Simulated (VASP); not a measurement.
A run of VASP 6.6.1 is set up as follows.

The input INCAR:

```
SYSTEM = B33As32
ALGO = Normal
EDIFF = 1E-6
ENCUT = 420
GGA = PS
GGA_COMPAT = .False.
ISIF = 2
ISMEAR = -1
ISYM = 0
LASPH = .True.
LCHARG = .False.
LREAL = Auto
LWAVE = .False.
NBANDS = 168
NELECT = 260.0
NELM = 120
PREC = Accurate
SIGMA = 0.05
```

File KPOINTS:

```
Automatic mesh
0
Gamma
  1 1 1
  0.25 0.25 0.25
```

The input POSCAR:

```
B33As32
1.0
    9.5357640000      0.0000000000      0.0000000000
    0.0000000000      9.5357640000      0.0000000000
    0.0000000000      0.0000000000      9.5357640000
B As
33 32
Direct
    0.0022810000      0.0018830000      0.0033420000
    0.0017460000      0.0047210000      0.5014290000
    0.9981640000      0.5065300000      0.9994150000
    0.9958080000      0.5033400000      0.5046340000
    0.4999780000      0.0014460000      0.0014640000
    0.5014270000      0.0016770000      0.5042420000
    0.4957460000      0.5032210000      0.0075160000
    0.4919070000      0.5202630000      0.4825110000
    0.2500220000      0.2545540000      0.9992790000
    0.2521480000      0.2573560000      0.5045590000
    0.2504460000      0.7544620000      0.0024450000
    0.2478980000      0.7551450000      0.4999440000
    0.7563450000      0.2476970000      0.0079350000
    0.7501600000      0.2457500000      0.4974380000
    0.7530760000      0.7506460000      0.0007360000
    0.7520750000      0.7548320000      0.5011780000
    0.2525000000      0.0056600000      0.2533330000
    0.2488060000      0.0027270000      0.7518640000
    0.2450810000      0.5047720000      0.2505840000
    0.2427510000      0.5122060000      0.7523060000
    0.7506540000      0.0017160000      0.2511340000
    0.7603950000      0.9916590000      0.7529390000
    0.7494490000      0.5017080000      0.2517000000
    0.6884080000      0.4537690000      0.7029340000
    0.0021050000      0.2533370000      0.2524100000
    0.9982130000      0.2539890000      0.7518590000
    0.9998030000      0.7535010000      0.2511340000
    0.0011060000      0.7531120000      0.7549890000
    0.4997170000      0.2534880000      0.2518050000
    0.5285460000      0.2123050000      0.7756600000
    0.5003020000      0.7578330000      0.2474570000
    0.4998320000      0.7530430000      0.7508150000
    0.5434170000      0.3567840000      0.6932220000
    0.1271970000      0.1294620000      0.1269710000
    0.1264160000      0.1310620000      0.6279910000
    0.1227790000      0.6284040000      0.1244420000
    0.1206660000      0.6326810000      0.6273800000
    0.6251610000      0.1262120000      0.1283680000
    0.6400500000      0.1114180000      0.6300350000
    0.6260910000      0.6294280000      0.1271110000
    0.6182880000      0.6329180000      0.6161580000
    0.3713310000      0.3785770000      0.1295390000
    0.3625860000      0.4104180000      0.6125650000
    0.3764910000      0.8808520000      0.1264830000
    0.3738360000      0.8781970000      0.6274530000
    0.8785370000      0.3791550000      0.1280830000
    0.8688450000      0.3722790000      0.6234050000
    0.8742360000      0.8770290000      0.1260090000
    0.8826720000      0.8743780000      0.6272460000
    0.3778370000      0.1308980000      0.3812820000
    0.3739380000      0.1234920000      0.8783850000
    0.3694940000      0.6379130000      0.3648180000
    0.3748440000      0.6290440000      0.8776420000
    0.8763730000      0.1264810000      0.3736090000
    0.8783600000      0.1250000000      0.8776350000
    0.8745990000      0.6282960000      0.3764130000
    0.8707050000      0.6249820000      0.8708190000
    0.1235580000      0.3797580000      0.3792490000
    0.1236190000      0.3804580000      0.8756810000
    0.1249940000      0.8806800000      0.3759200000
    0.1256140000      0.8777700000      0.8765570000
    0.6227160000      0.3790680000      0.3772950000
    0.6274460000      0.3755770000      0.8982760000
    0.6262990000      0.8790360000      0.3767330000
    0.6271550000      0.8754950000      0.8773240000
```

Potentials or basis: VASP PAW PBE potentials, release 64 (B, As).

Launch:

```sh
$ cat potpaw_PBE.64/B/POTCAR potpaw_PBE.64/As/POTCAR > POTCAR
$ mpirun -np 1 vasp_std > vasp.out
```

Task: Predict the largest force.

Result: 0.391 eV/Å.

Forces in eV/Å, atoms in the order of the input:
```
B    0.041  0.041  0.061
B    0.008  0.045  0.054
B    0.041  0.041  0.049
B    0.011  0.027  0.050
B    0.062  0.014  0.072
B    0.105 -0.038  0.082
B    0.069  0.079  0.019
B    0.032 -0.027  0.045
B    0.038  0.041  0.059
B    0.018  0.122  0.065
B    0.068  0.034  0.080
B    0.035  0.020  0.075
B    0.076  0.061  0.043
B   -0.015  0.035  0.054
B    0.048  0.062  0.060
B    0.090  0.034  0.065
B    0.036  0.041  0.035
B    0.040  0.042  0.080
B    0.039  0.095  0.017
B    0.019  0.038  0.107
B    0.108  0.035  0.035
B    0.080  0.009  0.067
B    0.031  0.055  0.032
B   -0.157 -0.082  0.163
B    0.030  0.078  0.031
B    0.013  0.050  0.035
B    0.032  0.040  0.046
B    0.068  0.042  0.119
B    0.044  0.053  0.002
B    0.135  0.364 -0.044
B    0.129  0.051  0.063
B    0.049  0.028  0.054
B   -0.030 -0.259 -0.055
As  -0.036 -0.026 -0.023
As  -0.039 -0.066 -0.044
As   0.002 -0.029 -0.008
As  -0.077 -0.017 -0.021
As  -0.062 -0.009 -0.052
As  -0.122 -0.078 -0.201
As  -0.093 -0.024 -0.035
As   0.059  0.027  0.029
As  -0.043 -0.082 -0.068
As  -0.133 -0.172 -0.292
As  -0.071 -0.041 -0.073
As  -0.045 -0.009 -0.075
As   0.024 -0.081 -0.026
As  -0.010  0.047  0.033
As  -0.056  0.011 -0.002
As  -0.065 -0.058 -0.080
As  -0.073 -0.081 -0.062
As  -0.179 -0.082 -0.048
As  -0.105 -0.046 -0.122
As  -0.033 -0.030 -0.012
As  -0.077 -0.113 -0.073
As  -0.041 -0.019 -0.021
As  -0.045 -0.038 -0.037
As   0.017  0.004 -0.121
As  -0.010 -0.044 -0.016
As  -0.058 -0.017 -0.024
As  -0.030 -0.030 -0.053
As   0.002  0.019 -0.062
As  -0.032 -0.038 -0.051
As   0.175 -0.035  0.012
As  -0.116 -0.043 -0.073
As  -0.019 -0.075 -0.022
```

Caveat: the cell carries a net charge on a neutralising background, which shifts energy and pressure; the PAW data sets were made with another functional, which shifts forces and pressure a little.

Cost: the PBEsol single point behind this (65 atoms in its input) took 10 min of wall time on one MPI rank of virtual AMD Turin. The host was shared with other jobs, which can slow a run.
